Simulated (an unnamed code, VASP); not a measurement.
One calculation of C, two programs

File INCAR:

```
SYSTEM = C
PREC = Accurate
ENCUT = 520
EDIFF = 1E-6
ISMEAR = 0
SIGMA = 0.05
LREAL = .False.
LASPH = .True.
NELM = 60
ALGO = Normal
ISIF = 2
LWAVE = .False.
LCHARG = .True.
GGA = PE
IVDW = 12
LELF = .True.
LVHAR = .True.
NBANDS = 11
```

Contents of KPOINTS:

```
regular mesh
0
Gamma
  15 15 15
  0 0 0
```

POSCAR

```
C
1.0
    1.2324984681      0.7115833223      3.3613878357
   -1.2324984681      0.7115833223      3.3613878357
    0.0000000000     -1.4231666447      3.3613878357
C
2
Direct
    0.1572527731      0.1572527731      0.1994122772
    0.8427472269      0.8427472269      0.8005877228
```

Input for the unnamed code:

```yaml
crystal:
  lattice:
    - [1.2324984681, 0.7115833223, 3.3613878357]
    - [-1.2324984681, 0.7115833223, 3.3613878357]
    - [0.0, -1.4231666447, 3.3613878357]
  atoms:
    - { symbol: C, position: [0.1572527731, 0.1572527731, 0.1994122772] }
    - { symbol: C, position: [0.8427472269, 0.8427472269, 0.8005877228] }
basis:
  ecutwfc: 520.0
kpoints:
  mp_grid: { grid: [15, 15, 15] }
hamiltonian:
  xc: pbe
  dispersion: d3bj
scf:
  occupations: { method: gaussian, width: 0.05 }
output:
  forces: true
  stress: true
  eigenvalues: true
```

Change from the starting cell: mode 4 frozen in at +0.048 Å and mode 6 at -0.060 Å (largest displacements).

Alike in both runs: task single point; functional PBE; dispersion D3(BJ); k mesh 15 × 15 × 15; occupations gaussian, width 0.05 eV; no spin polarisation.

|  | VASP | unnamed code |
| --- | --- | --- |
| version | VASP 6.6.1 | unnamed code |
| potentials or method | VASP PAW PBE potentials, release 64 (C) | scalar-relativistic, plane waves, PAW |
| plane-wave cutoff (eV) | 520 | 520 |
| valence electrons in the cell | 8 | 8 |

```csv
,VASP,unnamed code,unnamed code less VASP
gap on the k mesh at the Fermi level (eV),0.19,0.19,+0.002
least direct gap on the mesh (eV),0.65,0.65,+0.001
pressure (GPa),7.2,6.9,-0.34
"traceless stress, the component that is largest in VASP (GPa)",18.86,18.43,-0.432
rms of the force components (eV/Å),4.289,4.279,-0.0102
```

Atom by atom the forces differ by 0.011 eV/Å (rms over components).

Cost of the runs:

- unnamed code: 3.1 s of wall time on 1 thread of an AMD EPYC 9R45 (Zen 5), started by `dft run input.yaml --threads 1 --pin off --max-ram 2048MiB --backend cpu --events-out ev --progress --plain --runs-dir out`.

Each run was timed once on a host shared with other jobs, which can slow it. A time includes anything else that the run computed. The unnamed code was a development build. These times show the scale of the cost.
